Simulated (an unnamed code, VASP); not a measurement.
# TaC: VASP beside the unnamed code

Contents of INCAR:

```
  PREC = Accurate
  ENCUT = 600
  EDIFF = 1E-7
  ISMEAR = 0
  SIGMA = 0.1
  LREAL = F
  LASPH = T
  NELM = 120
  ALGO = Normal
  ISIF = 3
  LWAVE = F
  LCHARG = F
  GGA = CA
  IBRION = 2
  NSW = 100
  EDIFFG = -0.05
  GGA_COMPAT = F
  NELMIN = 4
```

Contents of KPOINTS:

```
regular mesh
0
Gamma
  8 8 8
```

Contents of POSCAR:

```
TaC
1.0
    0.0000000000      2.2270000000      2.2270000000
    2.2270000000      0.0000000000      2.2270000000
    2.2270000000      2.2270000000      0.0000000000
Ta C
1 1
Direct
    0.0000000000      0.0000000000      0.0000000000
    0.5000000000      0.5000000000      0.5000000000
```

Input for the unnamed code:

```yaml
crystal:
  lattice:
    - [0.0, 2.227, 2.227]
    - [2.227, 0.0, 2.227]
    - [2.227, 2.227, 0.0]
  atoms:
    - { symbol: Ta, position: [0.0, 0.0, 0.0] }
    - { symbol: C, position: [0.5, 0.5, 0.5] }
basis:
  ecutwfc: 420
kpoints:
  mp_grid: { grid: [8, 8, 8] }
hamiltonian:
  xc: lda
scf:
  occupations: { method: gaussian, width: 0.1 }
output:
  forces: true
  stress: true
  eigenvalues: true
relax:
  adjacent_minimum: "off"
  f_tol: 0.05
  max_steps: 80
  cell: { stress_tol: 0.5 }
```

Alike in both runs: task relaxation of cell and atoms; functional LDA; k mesh 8 × 8 × 8; occupations gaussian, width 0.1 eV; no spin polarisation.

|  | VASP | unnamed code |
| --- | --- | --- |
| version | VASP 6.6.1 | unnamed code |
| potentials or method | VASP PAW LDA potentials, release 64 (Ta_pv, C) | scalar-relativistic, plane waves, PAW |
| plane-wave cutoff (eV) | 600 | 420 |
| valence electrons in the cell | 15 | 17 |

The unnamed code gave:

| Item | Value |
| --- | --- |
| gap on the k mesh at the Fermi level, each at its own relaxed structure (eV) | none |
| relaxed volume (Å³/atom) | 10.76 |
| relaxed length of the cell vector where the two differ most in proportion (Å) | 3.122 |

Question: Which values does VASP return?

Answer: gap on the k mesh at the Fermi level, each at its own relaxed structure (eV): none; relaxed volume (Å³/atom): 10.81; relaxed length of the cell vector where the two differ most in proportion (Å): 3.127.

LDA's correlation is that of Perdew and Zunger in VASP and of Perdew and Wang (1992) in the unnamed code. A gap of «none» marks a metal or a gap that the smearing closes. VASP's potentials hold 15 valence electrons a cell and the unnamed code's 17, so a difference there can come from the potentials and not from the codes.

Neither program's run includes spin-orbit coupling.

Run times:

- unnamed code: 2.2 s of wall time on 1 thread of an Intel Xeon Platinum 8488C (Sapphire Rapids), started by `dft run input.yaml --threads 1 --pin off --max-ram 3072MiB --backend cpu --events-out ev --progress --plain --runs-dir out`.

Each run was timed once on a shared host, so it is rough. The unnamed code's time covers its whole relaxation, of 4 steps. The unnamed code was a development build. These times show the scale of the cost.
